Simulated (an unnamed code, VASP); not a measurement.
# One calculation of MoSeS, two programs

```xyz
3
Lattice="3.2249 0.0000 0.0000 -1.6125 2.7929 0.0000 0.0000 0.0000 24.5200" Properties=species:S:1:pos:R:3 pbc="T T T"
S     0.0000    1.8619   13.5526
Mo    0.0000    0.0000   15.0562
Se    0.0000    1.8619   16.7431
```

Alike in both runs: task single point; functional PBEsol; dispersion D3(BJ); k mesh 12 × 12 × 1; occupations gaussian, width 0.04 eV; no spin polarisation.

```csv
,VASP,unnamed code
version,VASP 6.6.1,unnamed code
potentials or method,"VASP PAW PBE potentials, release 64 (S, Mo_sv, Se), cutoff 400 eV","scalar-relativistic, plane waves, PAW"
valence electrons in the cell,26,36
```

```tsv
	VASP	unnamed code	unnamed code less VASP
gap on the k mesh at the Fermi level (eV)	1.55	1.55	-0.008
least direct gap on the mesh (eV)	1.61	1.61	-0.002
rms of the force components (eV/Å)	0.078	0.084	+0.0056
```

VASP's potentials were made for PBE, not for PBEsol, and the unnamed code warns of the same on its side. Atom by atom the forces differ by 0.022 eV/Å (rms over components). VASP's potentials hold 26 valence electrons a cell and the unnamed code's 36, so a difference there can come from the potentials and not from the codes.

Run times:

- unnamed code: 7.3 s of wall time on 2 threads of an Intel Xeon Platinum 8259CL (Skylake/Cascade Lake), started by `dft run input.yaml --threads 2 --pin off --max-ram 5120MiB --backend cpu --events-out ev --progress --plain --runs-dir out`.

Each run was timed once on a shared host, so it is rough. A run may also have computed things that aren't shown. The unnamed code was a development build. These times show the scale of the cost.
